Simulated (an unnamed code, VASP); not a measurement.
**Two plane-wave programs on Bi2Te3**

```
Bi Te
1.0
     2.20850    1.27508    9.94667
    -2.20850    1.27508    9.94667
     0.00000   -2.55016    9.94667
Bi Te
2 3
Direct
  0.81200 0.81200 0.81200
  0.40200 0.40200 0.40200
  0.61100 0.61100 0.61100
  0.20000 0.20000 0.20000
  0.00000 0.00000 0.00000
```

Alike in both runs: task electric field gradients; functional PBE; k mesh 8 × 8 × 8; occupations fermi-dirac, width 0.08 eV; no spin polarisation.

```csv
,VASP,unnamed code
version,VASP 6.6.1,unnamed code
potentials or method,"VASP PAW PBE potentials, release 64 (Bi_d, Te)","PAW with the unnamed code's default frozen-core files, scalar-relativistic"
plane-wave cutoff (eV),520,420
valence electrons in the cell,48,78
```

The unnamed code gave:

- pressure (GPa): 1.7
- traceless stress, the component that is largest in VASP (GPa): -0.60
- rms of the force components (eV/Å): 0.484
- size of Vzz on the site where it differs most (V/Å²): 57.9

Task: Estimate VASP's values.

Result: Pressure (GPa): 1.6; traceless stress, the component that is largest in VASP (GPa): -0.61; rms of the force components (eV/Å): 0.487; size of Vzz on the site where it differs most (V/Å²): 52.1.

Atom by atom the forces differ by 0.004 eV/Å (rms over components). With one functional, cell and mesh, what is left measures potentials, basis and numerics. VASP's potentials hold 48 valence electrons a cell and the unnamed code's 78, so a difference there can come from the potentials and not from the codes.

Neither program's run includes spin-orbit coupling.

Run times:

- unnamed code: 85 s of wall time on 2 threads of an Arm Neoverse V1, started by `dft run input.yaml --threads 2 --pin off --max-ram 6144MiB --backend cpu --events-out ev --progress --plain --runs-dir out`.

Each run was timed once on a shared host, so it is rough. A time includes anything else that the run computed. The unnamed code was a development build.
